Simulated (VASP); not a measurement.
## Si: single point with PBEsol

Si:

```
Si
1.0
     2.83780    2.83780    0.00000
    -2.83780    2.83780    0.00000
     0.00000    0.00000    5.21796
Si
4
Direct
  0.00000 0.00000 0.00000
  0.50000 0.00000 0.25000
  0.00000 0.50000 0.75000
  0.50000 0.50000 0.50000
```

```
Program                : VASP 6.6.1
Task                   : single point
Functional             : PBEsol
Potentials or basis    : VASP PAW PBE potentials, release 64 (Si)
Cutoff                 : 400 eV
k mesh                 : 6 × 6 × 4
Occupations            : fermi-dirac, width 0.05 eV
Spin                   : no spin polarisation
Dipole correction      : no
Further INCAR settings : ALGO = Normal; EDIFF = 1e-06; NBANDS = 16
```

The pressure is -4.1 GPa and the band gap on the k mesh is zero (bands 8 and 9 overlap by 0.18 eV).

Stress tensor (GPa, compression positive):
```
-6.15  0.00  0.00
 0.00 -6.15  0.00
 0.00  0.00  0.03
```

Levels at points of the mesh, in eV from the Fermi level:
```tsv
k point	band 5	band 6	band 7	band 8	band 9	band 10	band 11	band 12
(0.00, 0.00, 0.00)	-3.22	-0.26	-0.26	0.18	0.18	0.27	2.23	2.55
(0.50, 0.00, 0.00)	-3.39	-3.39	-1.77	-1.77	1.77	1.77	4.60	4.60
(0.50, 0.50, 0.00)	-2.61	-2.61	-2.61	-2.61	0.83	0.83	0.83	0.83
(0.00, 0.00, 0.50)	-2.20	-2.20	-2.20	-2.20	0.55	0.55	3.08	3.08
(0.50, 0.00, 0.50)	-1.60	-1.60	-0.89	-0.89	1.03	1.03	2.91	2.91
(0.50, 0.50, 0.50)	-3.82	-3.82	-3.82	-3.82	4.75	4.75	4.75	4.75
```

It took 16 s on 1 thread of Intel(R) Xeon(R) Processor (Emerald Rapids), with other jobs on the host, peak memory 0.17 GiB.

Caveat: the stress differs along the axes, from -6 to 0 GPa; semilocal functionals underestimate gaps, and a narrow one can read as zero; the PAW data sets were made with another functional, which shifts forces and pressure a little.
